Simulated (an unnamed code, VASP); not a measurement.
# One calculation of HgH, two programs

```
Hg H
1.0
     5.03444    0.00000    0.00000
    -2.51722    4.35996    0.00000
     0.00000    0.00000    4.06188
Hg H
3 3
Direct
  0.50000 0.00000 0.00000
  0.50000 0.50000 0.00000
  0.00000 0.50000 0.00000
  0.00000 0.00000 0.00000
  0.33333 0.66667 0.50000
  0.66667 0.33333 0.50000
```

Alike in both runs: task relaxation of cell and atoms; functional PBE; k mesh 6 × 6 × 4; occupations gaussian, width 0.1 eV; no spin polarisation.

```csv
,VASP,unnamed code
version,VASP 6.6.1,unnamed code
potentials or method,"VASP PAW PBE potentials, release 64 (Hg, H), cutoff 600 eV","scalar-relativistic, plane waves, PAW"
valence electrons in the cell,39,63
```

|  | VASP | unnamed code | unnamed code less VASP |
| --- | --- | --- | --- |
| gap on the k mesh at the Fermi level, each at its own relaxed structure (eV) | none | none | - |
| relaxed volume (Å³/atom) | 17.49 | 17.25 | -0.242 |
| relaxed length of the cell vector where the two differ most in proportion (Å) | 3.086 | 3.067 | -0.0187 |

A gap of «none» marks a metal or a gap that the smearing closes. VASP's potentials hold 39 valence electrons a cell and the unnamed code's 63, so a difference there can come from the potentials and not from the codes.

The k mesh is coarse, so the values compare programs but aren't converged. Spin-orbit coupling is off throughout. Noted on VASP's run: the volume moved by over 15 %.

Cost of the runs:

|  | VASP | unnamed code |
| --- | --- | --- |
| wall time | not given | 54 s |
| run on | 1 core | 1 thread |
| processor | Intel Xeon 6975P-C (Granite Rapids) | Intel Xeon Platinum 8488C (Sapphire Rapids) |
| launch command | `mpirun -np 1 vasp_std > vasp.out` | `dft run input.yaml --threads 1 --pin off --max-ram 2560MiB --backend cpu --events-out ev --progress --plain --runs-dir out` |

Each time is that of a single run on a host shared with other jobs, which can slow it. The unnamed code's time covers its whole relaxation, of 16 steps. The unnamed code was a development build.
